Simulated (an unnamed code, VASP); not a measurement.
## SiC in VASP and in the unnamed code

File INCAR:

```
SYSTEM = SiC
ALGO = Normal ; EDIFF = 1E-6
ENCUT = 600 ; GGA = CA
GGA_COMPAT = .False. ; ISIF = 2
ISMEAR = 0 ; LASPH = .True.
LCHARG = .True. ; LELF = .True.
LREAL = .False. ; LVHAR = .True.
LWAVE = .False. ; NBANDS = 36
NELM = 120 ; PREC = Accurate
SIGMA = 0.1
```

The input KPOINTS:

```
k-points
0
Gamma
  6 6 2
  0 0 0
```

File POSCAR:

```
SiC
1.0
    3.0950005955      0.0000000000      0.0000000000
   -1.5475002978      2.6803491404      0.0000000000
    0.0000000000      0.0000000000     15.1700000000
Si C
6 6
Direct
    0.0000000000      0.0000000000      0.1250000000
    0.0000000000      0.0000000000      0.6250000000
    0.3333333333      0.6666666667      0.2917000000
    0.6666666667      0.3333333333      0.7917000000
    0.3333333333      0.6666666667      0.9583000000
    0.6666666667      0.3333333333      0.4583000000
    0.0000000000      0.0000000000      0.0000000000
    0.0000000000      0.0000000000      0.5000000000
    0.3333333333      0.6666666667      0.1667000000
    0.6666666667      0.3333333333      0.6667000000
    0.3333333333      0.6666666667      0.8333000000
    0.6666666667      0.3333333333      0.3333000000
```

Input for the unnamed code:

```yaml
crystal:
  lattice:
    - [3.0950005955, 0.0, 0.0]
    - [-1.5475002978, 2.6803491404, 0.0]
    - [0.0, 0.0, 15.17]
  atoms:
    - { symbol: Si, position: [0.0, 0.0, 0.125] }
    - { symbol: Si, position: [0.0, 0.0, 0.625] }
    - { symbol: Si, position: [0.3333333333, 0.6666666667, 0.2917] }
    - { symbol: Si, position: [0.6666666667, 0.3333333333, 0.7917] }
    - { symbol: Si, position: [0.3333333333, 0.6666666667, 0.9583] }
    - { symbol: Si, position: [0.6666666667, 0.3333333333, 0.4583] }
    - { symbol: C, position: [0.0, 0.0, 0.0] }
    - { symbol: C, position: [0.0, 0.0, 0.5] }
    - { symbol: C, position: [0.3333333333, 0.6666666667, 0.1667] }
    - { symbol: C, position: [0.6666666667, 0.3333333333, 0.6667] }
    - { symbol: C, position: [0.3333333333, 0.6666666667, 0.8333] }
    - { symbol: C, position: [0.6666666667, 0.3333333333, 0.3333] }
basis:
  ecutwfc: 520.0
kpoints:
  mp_grid: { grid: [6, 6, 2] }
hamiltonian:
  xc: lda
  pseudopotentials: { kind: paw, paw: { folder: soft_1 } }
scf:
  occupations: { method: gaussian, width: 0.1 }
output:
  forces: true
  stress: true
  eigenvalues: true
```

Alike in both runs: task single point; functional LDA; k mesh 6 × 6 × 2; occupations gaussian, width 0.1 eV; no spin polarisation.

|  | VASP | unnamed code |
| --- | --- | --- |
| version | VASP 6.6.1 | unnamed code |
| potentials or method | VASP PAW LDA potentials, release 64 (Si, C) | scalar-relativistic, plane waves, PAW |
| plane-wave cutoff (eV) | 600 | 520 |
| valence electrons in the cell | 48 | 48 |

|  | VASP | unnamed code | unnamed code less VASP |
| --- | --- | --- | --- |
| gap on the k mesh at the Fermi level (eV) | 1.96 | 1.97 | +0.010 |
| least direct gap on the mesh (eV) | 3.06 | 3.07 | +0.013 |
| pressure (GPa) | -7.0 | -7.3 | -0.24 |
| traceless stress, the component that is largest in VASP (GPa) | 0.44 | 0.43 | -0.005 |
| rms of the force components (eV/Å) | 0.041 | 0.041 | 0.0000 |

The unnamed code warns that its potentials were made for another functional, while VASP's fit it. LDA's correlation is that of Perdew and Zunger in VASP and of Perdew and Wang (1992) in the unnamed code. Atom by atom the forces differ by 0.000 eV/Å (rms over components).

Time and hardware:

|  | VASP | unnamed code |
| --- | --- | --- |
| wall time | not given | 2.4 s |
| run on | 1 core | 4 threads |
| processor | virtual AMD Turin | Arm Neoverse V1 |
| launch command | `mpirun -np 1 vasp_std > vasp.out` | `dft run input.yaml --threads 4 --pin off --max-ram 8192MiB --backend cpu --events-out ev --progress --plain --runs-dir out` |

Each run was timed once on a host shared with other jobs, which can slow it. A time includes anything else that the run computed. The unnamed code was a development build.
